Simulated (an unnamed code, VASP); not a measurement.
**SiW3 in VASP and in the unnamed code**

```
Si W
1.0
    -2.57720    2.57720    2.57720
     2.57720   -2.57720    2.57720
     2.57720    2.57720   -2.57720
Si W
1 3
Direct
  0.00000 0.95635 0.95635
  0.50000 0.50000 0.00000
  0.50000 0.00000 0.50000
  0.00000 0.50000 0.50000
```

Alike in both runs: task single point; functional PBEsol; k mesh 14 × 14 × 14; occupations gaussian, width 0.15 eV; no spin polarisation.

```csv
,VASP,unnamed code
version,VASP 6.6.1,unnamed code
potentials or method,"VASP PAW PBE potentials, release 64 (Si, W_sv)","scalar-relativistic, plane waves, PAW"
plane-wave cutoff (eV),500,420
valence electrons in the cell,46,46
```

|  | VASP | unnamed code | unnamed code less VASP |
| --- | --- | --- | --- |
| gap on the k mesh at the Fermi level (eV) | none | none | - |
| pressure (GPa) | 2.5 | 2.0 | -0.52 |
| traceless stress, the component that is largest in VASP (GPa) | 4.53 | 4.50 | -0.038 |
| rms of the force components (eV/Å) | 0.866 | 0.861 | -0.0054 |

VASP's potentials were made for PBE, not for PBEsol. Atom by atom the forces differ by 0.005 eV/Å (rms over components). A gap of «none» marks a metal or a gap that the smearing closes.

Neither program's run includes spin-orbit coupling.

Time and hardware:

|  | VASP | unnamed code |
| --- | --- | --- |
| wall time | not given | 32 s |
| run on | 1 core | 2 threads |
| processor | virtual AMD Turin | Intel Xeon at 2.5 GHz (Skylake/Cascade Lake) |
| launch command | `mpirun -np 1 vasp_std > vasp.out` | `dft run input.yaml --threads 2 --pin off --max-ram 5120MiB --backend cpu --events-out ev --progress --plain --runs-dir out` |

Each run was timed once on a shared host, so it is rough. A time includes anything else that the run computed. The unnamed code was a development build.
